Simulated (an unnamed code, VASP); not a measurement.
## One calculation of BaTe, two programs

```
Ba Te
1.0
     4.27476   -0.22499   -0.22499
    -0.22499    4.27476   -0.22499
    -0.22499   -0.22499    4.27476
Ba Te
1 1
Direct
  0.00000 0.00000 0.00000
  0.50000 0.50000 0.50000
```

Alike in both runs: task single point; functional PBE; k mesh 8 × 8 × 8; occupations gaussian, width 0.05 eV; no spin polarisation.

```csv
,VASP,unnamed code
version,VASP 6.6.1,unnamed code
potentials or method,"VASP PAW PBE potentials, release 64 (Ba_sv, Te)","scalar-relativistic, plane waves, PAW"
plane-wave cutoff (eV),520,420
valence electrons in the cell,16,26
```

The unnamed code gave:

- gap on the k mesh at the Fermi level (eV): 1.02
- least direct gap on the mesh (eV): 1.11
- pressure (GPa): 1.2
- traceless stress, the component that is largest in VASP (GPa): 2.28

**Question.** What did VASP give for the same quantities?

**Answer.** gap on the k mesh at the Fermi level (eV): 0.92; least direct gap on the mesh (eV): 1.01; pressure (GPa): 1.7; traceless stress, the component that is largest in VASP (GPa): 2.46.

VASP's potentials hold 16 valence electrons a cell and the unnamed code's 26, so a difference there can come from the potentials and not from the codes.

Neither program's run includes spin-orbit coupling.
